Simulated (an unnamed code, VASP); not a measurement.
# SbO4: VASP beside the unnamed code

File INCAR:

```
SYSTEM = SbO4
PREC     = Accurate       ! precision mode
ENCUT    = 600            ! plane-wave cutoff, eV
EDIFF    = 1E-6           ! SCF threshold, eV
ISMEAR   = 0              ! smearing method
SIGMA    = 0.1            ! smearing width, eV
LREAL    = .False.        ! projectors in reciprocal space
LASPH    = .True.         ! aspherical terms in the spheres
NELM     = 60             ! most SCF steps
ALGO     = Normal         ! electronic algorithm
ISIF     = 3              ! what is computed and relaxed
LWAVE    = .False.        ! write WAVECAR
LCHARG   = .False.        ! write CHGCAR
GGA      = PE             ! functional
IBRION   = 2              ! ionic algorithm
NSW      = 90             ! ionic steps
EDIFFG   = -0.04          ! ionic threshold
```

KPOINTS

```
regular mesh
0
Gamma
  6 6 4
  0 0 0
```

POSCAR

```
SbO4
1.0
    4.0505045400      0.0000000000      0.0000000000
   -2.0252522700      3.5078398300      0.0000000000
    0.0000000000      0.0000000000      5.6472929000
Sb O
1 4
Direct
    0.0000000000      0.0000000000      0.5000000000
    0.0000000000      0.0000000000      0.2027633600
    0.0000000000      0.0000000000      0.7972366400
    0.3333333300      0.6666666700      0.0000000000
    0.6666666700      0.3333333300      0.0000000000
```

Input for the unnamed code:

```yaml
crystal:
  lattice:
    - [4.05050454, 0.0, 0.0]
    - [-2.02525227, 3.50783983, 0.0]
    - [0.0, 0.0, 5.6472929]
  atoms:
    - { symbol: Sb, position: [0.0, 0.0, 0.5] }
    - { symbol: O, position: [0.0, 0.0, 0.20276336] }
    - { symbol: O, position: [0.0, 0.0, 0.79723664] }
    - { symbol: O, position: [0.33333333, 0.66666667, 0.0] }
    - { symbol: O, position: [0.66666667, 0.33333333, 0.0] }
basis:
  ecutwfc: 420
kpoints:
  mp_grid: { grid: [6, 6, 4] }
hamiltonian:
  xc: pbe
scf:
  occupations: { method: gaussian, width: 0.1 }
  lower_state_search: "off"
output:
  forces: true
  stress: true
  eigenvalues: true
relax:
  adjacent_minimum: "off"
  f_tol: 0.04
  max_steps: 70
  cell: { stress_tol: 0.4 }
```

Alike in both runs: task relaxation of cell and atoms; functional PBE; k mesh 6 × 6 × 4; occupations gaussian, width 0.1 eV; no spin polarisation.

```csv
,VASP,unnamed code
version,VASP 6.6.1,unnamed code
potentials or method,"VASP PAW PBE potentials, release 64 (Sb, O), cutoff 600 eV","scalar-relativistic, plane waves, PAW"
valence electrons in the cell,29,39
```

```csv
,VASP,unnamed code,unnamed code less VASP
"gap on the k mesh at the Fermi level, each at its own relaxed structure (eV)",none,none,-
relaxed volume (Å³/atom),13.53,16.24,+2.712
relaxed cell length with the largest relative difference (Å),7.557,9.391,+1.8334
```

A gap of «none» marks a metal or a gap that the smearing closes. One of these differences is far larger than is usual between the two programs; its cause wasn't traced. VASP's potentials hold 29 valence electrons a cell and the unnamed code's 39, so a difference there can come from the potentials and not from the codes.

Spin-orbit coupling is off throughout. Noted on VASP's run: the volume moved by over 15 %.

Cost of the runs:

|  | VASP | unnamed code |
| --- | --- | --- |
| wall time | not given | 46 s |
| run on | 1 core | 1 thread |
| processor | Intel Xeon 6975P-C (Granite Rapids) | Intel Xeon Platinum 8488C (Sapphire Rapids) |
| launch command | `mpirun -np 1 vasp_std > vasp.out` | `dft run input.yaml --threads 1 --pin off --max-ram 2560MiB --backend cpu --events-out ev --progress --plain --runs-dir out` |

Each run was timed once on a shared host, so it is rough. The unnamed code's time covers its whole relaxation, of 27 steps. The unnamed code was a development build. These times show the scale of the cost.
